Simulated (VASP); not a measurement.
# Mg4FeO3 (P4/mmm) in VASP: single point with PBE

Aim: the single point of Mg4FeO3 with PBE.

All numbers are computed with VASP 6.6.1; they aren't measurements. Logs are shortened: lines on timing, memory, paths and dates and some standing lists are left out, and cuts for length are marked.

## 1. The cell of the first run

The structure is tetragonal, space group P4/mmm (No. 123). Conventional cell: a = 3.906 Å, b = 3.906 Å, c = 7.680 Å, α = 90.00°, β = 90.00°, γ = 90.00°. Mg (site symmetry 2mm) has 4 O at 1.95 to 2.46 Å within 2.6 Å. Fe (site symmetry 4/mmm) has 8 Mg at 3.05 Å and 10 O at 3.62 to 3.84 Å and 4 Fe at 3.91 Å within 4.0 Å. Within 2.6 Å of O (site symmetry 4mm) lie 4 Mg at 1.95 Å. O (site symmetry 4/mmm) has 8 Mg at 2.46 Å and 8 O at 3.14 Å within 3.2 Å.

The cell was generated, and may not be a known phase.

## 2. Single point, PBE, collinear spin, ferromagnetic start

Input file INCAR:

```
SYSTEM = Mg4FeO3
  PREC = Accurate
  ENCUT = 840
  EDIFF = 1E-6
  ISMEAR = 0
  SIGMA = 0.2
  LREAL = .FALSE.
  LASPH = .TRUE.
  NELM = 200
  ALGO = Normal
  ISIF = 2
  LWAVE = .FALSE.
  LCHARG = .TRUE.
  ISPIN = 2
  MAGMOM = 0 0 0 0 4 0 0 0
  LORBIT = 11
  LMAXMIX = 4
  GGA = PE
  LELF = .TRUE.
  LVHAR = .TRUE.
  NBANDS = 51
  GGA_COMPAT = .FALSE.
```

Input file KPOINTS:

```
Automatic mesh
0
G
  5 5 2
  0 0 0
```

Input file POSCAR:

```
Mg4FeO3
1.0
    3.9063041282      0.0000000000      0.0000000000
    0.0000000000      3.9063041282      0.0000000000
    0.0000000000      0.0000000000      7.6795653459
Mg Fe O
4 1 3
Direct
    0.5000000000      0.0000000000      0.1945229093
    0.0000000000      0.5000000000      0.8054770907
    0.5000000000      0.0000000000      0.8054770907
    0.0000000000      0.5000000000      0.1945229093
    0.5000000000      0.5000000000      0.5000000000
    0.0000000000      0.0000000000      0.1952714798
    0.0000000000      0.0000000000      0.8047285202
    0.5000000000      0.5000000000      0.0000000000
```

Potentials or basis: VASP PAW PBE potentials, release 64 (Mg_sv, Fe_sv, O).

Started as:

```bash
$ cat potpaw_PBE.64/Mg_sv/POTCAR potpaw_PBE.64/Fe_sv/POTCAR potpaw_PBE.64/O/POTCAR > POTCAR
$ mpirun -np 1 vasp_std > vasp.out
```

OUTCAR:

```text
SYSTEM = Mg4FeO3
   PREC = Accurate
   ENCUT = 840
   EDIFF = 1E-6
   ISMEAR = 0
   LREAL = .FALSE.
   LASPH = .TRUE.
   NELM = 200
   ISIF = 2
   ISPIN = 2
   LORBIT = 11
   GGA = PE

 ion  position               nearest neighbor table
   1  0.500  0.000  0.195-   6 1.95   6 1.95
   2  0.000  0.500  0.805-   7 1.95   7 1.95
   3  0.500  0.000  0.805-   7 1.95   7 1.95
   4  0.000  0.500  0.195-   6 1.95   6 1.95
   5  0.500  0.500  0.500-
   6  0.000  0.000  0.195-   1 1.95   4 1.95   4 1.95   1 1.95
   7  0.000  0.000  0.805-   2 1.95   3 1.95   2 1.95   3 1.95
   8  0.500  0.500  0.000-

  LATTYP: Found a simple tetragonal cell.
 ALAT       =     3.9063041282
 C/A-ratio  =     1.9659414869

  Lattice vectors:

 A1 = (   3.9063041282,   0.0000000000,   0.0000000000)
 A2 = (   0.0000000000,   3.9063041282,   0.0000000000)
 A3 = (   0.0000000000,   0.0000000000,   7.6795653459)

Analysis of symmetry for initial positions (statically):
=====================================================================
 Subroutine PRICEL returns:
 Original cell was already a primitive cell.

 Routine SETGRP: Setting up the symmetry group for a
 simple tetragonal supercell.

 Subroutine GETGRP returns: Found 16 space group operations
 (whereof 16 operations were pure point group operations)
 out of a pool of 16 trial point group operations.

The static configuration has the point symmetry D_4h.

Analysis of symmetry for dynamics (positions and initial velocities):
=====================================================================
 Subroutine PRICEL returns:
 Original cell was already a primitive cell.

 Routine SETGRP: Setting up the symmetry group for a
 simple tetragonal supercell.

 Subroutine GETGRP returns: Found 16 space group operations
 (whereof 16 operations were pure point group operations)
 out of a pool of 16 trial point group operations.

The dynamic configuration has the point symmetry D_4h.

Analysis of structural, dynamic, and magnetic symmetry:
=====================================================================
 Subroutine PRICEL returns:
 Original cell was already a primitive cell.

 Routine SETGRP: Setting up the symmetry group for a
 simple tetragonal supercell.

 Subroutine GETGRP returns: Found 16 space group operations
 (whereof 16 operations were pure point group operations)
 out of a pool of 16 trial point group operations.

The overall configuration has the point symmetry D_4h.

 Subroutine INISYM returns: Found 16 space group operations
 (whereof 16 operations are pure point group operations),
 and found     1 'primitive' translations

----------------------------------------------------------------------------------------

                                     Primitive cell

  volume of cell :     117.1841

  direct lattice vectors                    reciprocal lattice vectors
     3.906304128  0.000000000  0.000000000     0.255996453  0.000000000  0.000000000
     0.000000000  3.906304128  0.000000000     0.000000000  0.255996453  0.000000000
     0.000000000  0.000000000  7.679565346     0.000000000  0.000000000  0.130215703

  length of vectors
     3.906304128  3.906304128  7.679565346     0.255996453  0.255996453  0.130215703

  position of ions in fractional coordinates (direct lattice)
     0.500000000  0.000000000  0.194522909
     0.000000000  0.500000000  0.805477091
     0.500000000  0.000000000  0.805477091
     0.000000000  0.500000000  0.194522909
     0.500000000  0.500000000  0.500000000
     0.000000000  0.000000000  0.195271480
     0.000000000  0.000000000  0.804728520
     0.500000000  0.500000000  0.000000000

  ion indices of the primitive-cell ions
   primitive index   ion index
                 1           1
                 2           2
                 3           3
                 4           4
                 5           5
[... 41 lines left out ...]
  0.200000  0.200000  0.500000      4.000000
  0.400000  0.200000  0.500000      8.000000
  0.400000  0.400000  0.500000      4.000000
   k-points           NKPTS =     12   k-points in BZ     NKDIM =     12   number of bands    NBANDS=     51
   number of dos      NEDOS =    301   number of ions     NIONS =      8
   total plane-waves  NPLWV = 128000
   dimension x,y,z NGX =    40 NGY =   40 NGZ =   80
   dimension x,y,z NGXF=    80 NGYF=   80 NGZF=  160
   ions per type =               4   1   3
   NGX,Y,Z   is equivalent  to a cutoff of  17.02, 17.02, 17.32 a.u.
   NGXF,Y,Z  is equivalent  to a cutoff of  34.05, 34.05, 34.64 a.u.
 SYSTEM =  Mg4FeO3
   PREC   = accura    normal or accurate (medium, high low for compatibility)
   ISTART =      0    job   : 0-new  1-cont  2-samecut
   ICHARG =      2    charge: 1-file 2-atom 10-const
   ISPIN  =      2    spin polarized calculation?
   LNONCOLLINEAR =      F non collinear calculations
   LSORBIT =      F    spin-orbit coupling
   LASPH  =      T    aspherical Exc in radial PAW
   ENCUT  =  840.0 eV  61.74 Ry    7.86 a.u.   9.23  9.23 18.15*2*pi/ulx,y,z
   NELM   =    200;   NELMIN=  2; NELMDL= -5     # of ELM steps
   EDIFF  = 0.1E-05   stopping-criterion for ELM
   LREAL  =      F    real-space projection
   EDIFFG = 0.1E-04   stopping-criterion for IOM
   NSW    =      0    number of steps for IOM
   IBRION =     -1    ionic relax: 0-MD 1-quasi-New 2-CG
   NFREE  =      0    steps in history (QN), initial steepest desc. (CG)
   ISIF   =      2    stress and relaxation
   ISYM   =      2    0-nonsym 1-usesym 2-fastsym
   POTIM  = 0.5000    time-step for ionic-motion
   TEBEG  =    0.0;   TEEND  =   0.0 temperature during run
   PSTRESS=    0.0 pullay stress
   NELECT =      74.0000    total number of electrons
   NUPDOWN=      -1.0000    fix difference up-down
   EMIN   =  10.00;   EMAX   =-10.00  energy-range for DOS
   EFERMI =   0.00;   METHOD = LEGACY
   ISMEAR =     0;   SIGMA  =   0.20  broadening in eV -4-tet -1-fermi 0-gaus
   EFERMI_NEDOS =   21; number of points for ismear=-14 and -15
   IALGO  =     38    algorithm
   IMIX   =      4    mixing-type and parameters
     AMIX     =   0.40;   BMIX     =  1.00
     AMIX_MAG =   1.60;   BMIX_MAG =  1.00
  volume/ion in A,a.u.               =      14.65        98.85
  Fermi-wavevector in a.u.,A,eV,Ry     =   1.404524  2.654165 26.840044  1.972688
  Thomas-Fermi vector in A             =   2.527077
   LORBIT       =     11    0 simple, 1 ext, 2 COOP (PROOUT), +10 PAW based schemes
   GGA     = PE    functional components
   LHFCALC =     F    Hartree Fock is set to
   AEXX    =    0.0000 exact exchange contribution
   IVDW    =     0    specifies the selected vdW correction
   LEPSILON=     F    determine dielectric tensor
   LRPA    =     F    only Hartree local field effects (RPA)
 spin polarized calculation
 Gauss-broadening in eV      SIGMA  =   0.20
  energy-cutoff  :      840.00
  volume of cell :      117.18
 maximum number of plane-waves:      6508
 NGX is ok and might be reduce to    40

 number of electron      74.0000015 magnetization       2.9920910

 Free energy of the ion-electron system (eV)
  ---------------------------------------------------
  ext. energy  EPLUGINS =         0.00000000
  ---------------------------------------------------
  free energy    TOTEN  =       -38.64026678 eV

  energy without entropy =      -38.53207490  energy(sigma->0) =      -38.58617084

 E-fermi :   3.9268     XC(G=0):  -9.7197

 val. band max:        3.9241011990   @ k =   0.4000   0.2000   0.5000
 cond. band min:       3.9393942548   @ k =   0.2000   0.0000   0.5000
 fundamental gap:      0.0152930558
 Fermi energy:         3.9267605699

 spin component 1

 k-point     1 :       0.0000    0.0000    0.0000
  band No.  band energies     occupation
      1     -84.2915      1.00000
      2     -71.9007      1.00000
      3     -71.8994      1.00000
      4     -71.8852      1.00000
      5     -71.8838      1.00000
      6     -50.4465      1.00000
[... 613 lines left out ...]
     48      10.8377      0.00000
     49      10.9429      0.00000
 Fermi energy:         3.9267605699

 spin component 2

 k-point     1 :       0.0000    0.0000    0.0000
  band No.  band energies     occupation
      1     -81.1712      1.00000
      2     -71.9035      1.00000
      3     -71.9022      1.00000
      4     -71.8881      1.00000
      5     -71.8867      1.00000
      6     -47.3308      1.00000
[... 613 lines left out ...]
     48      10.8416      0.00000
     49      11.2455      0.00000
 [bands above 49 left out]

------------------------ aborting loop because EDIFF is reached ----------------------------------------

  FORCE on cell =-STRESS in cart. coord.  units (eV):
  Direction    XX          YY          ZZ          XY          YZ          ZX
  --------------------------------------------------------------------------------------
  -------------------------------------------------------------------------------------
  Total        1.0596791      1.0596791     -0.9611104      0.0000000      0.0000000      0.0000000
  in kB       14.4882585     14.4882585    -13.1405969      0.0000000      0.0000000      0.0000000
  external PRESSURE =       5.2786400 kB  Pullay stress =       0.0000000 kB

 VOLUME and BASIS-vectors are now :
 -----------------------------------------------------------------------------
  energy-cutoff  :      840.00
  volume of cell :      117.18
      direct lattice vectors                 reciprocal lattice vectors
     3.906304128  0.000000000  0.000000000     0.255996453  0.000000000  0.000000000
     0.000000000  3.906304128  0.000000000     0.000000000  0.255996453  0.000000000
     0.000000000  0.000000000  7.679565346     0.000000000  0.000000000  0.130215703

 POSITION                                       TOTAL-FORCE (eV/Angst)
 -----------------------------------------------------------------------------------
      1.95315      0.00000      1.49385        -0.000000     -0.000000      0.037512
      0.00000      1.95315      6.18571        -0.000000      0.000000     -0.037512
      1.95315      0.00000      6.18571         0.000000     -0.000000     -0.037512
      0.00000      1.95315      1.49385        -0.000000      0.000000      0.037512
      1.95315      1.95315      3.83978         0.000000     -0.000000     -0.000000
      0.00000      0.00000      1.49960        -0.000000     -0.000000     -0.031497
      0.00000      0.00000      6.17997         0.000000     -0.000000      0.031497
      1.95315      1.95315      0.00000         0.000000     -0.000000     -0.000000
 -----------------------------------------------------------------------------------
    total drift:                               -0.000000      0.000000      0.000000

  FREE ENERGIE OF THE ION-ELECTRON SYSTEM (eV)
  ---------------------------------------------------
  free  energy   TOTEN  =       -38.6402667785 eV

  energy  without entropy=      -38.5320749044  energy(sigma->0) =      -38.58617084

 total charge

# of ion       s       p       d       tot
------------------------------------------
    1        2.087   6.004   0.031   8.122
    2        2.087   6.004   0.031   8.122
    3        2.087   6.004   0.031   8.122
    4        2.087   6.004   0.031   8.122
    5        2.187   5.952   5.618  13.756
    6        1.556   3.538   0.000   5.094
    7        1.556   3.538   0.000   5.094
    8        1.561   3.352   0.000   4.912
--------------------------------------------------
tot         15.207  40.395   5.743  61.344

 magnetization (x)

# of ion       s       p       d       tot
------------------------------------------
    1       -0.003   0.000   0.000  -0.003
    2       -0.003   0.000   0.000  -0.003
    3       -0.003   0.000   0.000  -0.003
    4       -0.003   0.000   0.000  -0.003
    5        0.025   0.007   2.631   2.663
    6       -0.002   0.004   0.000   0.002
    7       -0.002   0.004   0.000   0.002
    8        0.002  -0.009   0.000  -0.007
--------------------------------------------------
tot          0.010   0.007   2.632   2.648
```

Wall time 12 min (1 thread of Intel Xeon Platinum 8375C at 2.90GHz (Ice Lake), shared host); peak memory 0.57 GiB.

What came out:

```yaml
Free_energy: -38.6403 eV
Pressure: 0.5 GPa
Largest_force: 0.038 eV/Å
Net_moment: 2.99 μB per cell
Site_moments: Mg -0.00; Fe +2.66; O +0.00, -0.01 (each value once) μB
Valence_electrons_inside_the_program's_atomic_spheres: Mg 8.12; Fe 13.76; O 5.09, 4.91 (each value once)
```

Forces in eV/Å, atoms in the order of the input:
```
Mg   0.000  0.000  0.038
Mg   0.000  0.000 -0.038
Mg   0.000  0.000 -0.038
Mg   0.000  0.000  0.038
Fe   0.000  0.000  0.000
O    0.000  0.000 -0.031
O    0.000  0.000  0.031
O    0.000  0.000  0.000
```

Stress tensor (GPa, compression positive):
```
 1.45  0.00  0.00
 0.00  1.45  0.00
 0.00  0.00 -1.31
```

Caveat: the k points lie up to 0.41 Å⁻¹ apart; a cell with one magnetic atom can't hold antiferromagnetic order, which such compounds often take. With open d or f shells a metallic result of PBE can be an artefact of self-interaction; +U or a hybrid may open a gap.
